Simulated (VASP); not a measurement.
Here is a VASP 6.6.1 calculation.

INCAR

```
  ALGO = Normal
  EDIFF = 1E-6
  ENCUT = 520
  GGA = CA
  ISIF = 2
  ISMEAR = -1
  ISPIN = 2
  LASPH = T
  LCHARG = T
  LELF = T
  LMAXMIX = 4
  LORBIT = 11
  LREAL = F
  LVHAR = T
  LWAVE = F
  MAGMOM = 0.6 0.6
  NBANDS = 21
  NELM = 150
  PREC = Accurate
  SIGMA = 0.03
```

The input KPOINTS:

```
k-points
0
Gamma
  12 12 12
```

File POSCAR:

```
PdPt
1.0
    1.3834012978      0.7987071117      4.5603668681
   -1.3834012978      0.7987071117      4.5603668681
    0.0000000000     -1.5974142234      4.5603668681
Pd Pt
1 1
Direct
    0.0000000000      0.0000000000      0.0000000000
    0.5000000000      0.5000000000      0.5000000000
```

Potentials or basis: VASP PAW LDA potentials, release 64 (Pd, Pt).

Launch:

```bash
$ cat potpaw_LDA.64/Pd/POTCAR potpaw_LDA.64/Pt/POTCAR > POTCAR
$ mpirun -np 1 vasp_std > vasp.out
```

What does it give for the pressure?

-10.8 GPa.

Predict the band gap on the k mesh.

zero (filled and empty bands overlap).

Stress tensor (GPa, compression positive):
```
-10.85   0.00   0.00
  0.00 -10.85   0.00
  0.00   0.00 -10.75
```

Caveat: the cell stands under tension; spin-orbit coupling is left out, which moves the levels of the heavy elements.

The LDA single point behind this (2 atoms in its input) took 6.3 min on one MPI rank of Intel Xeon Platinum 8559C (Emerald Rapids). The host was shared with other jobs.
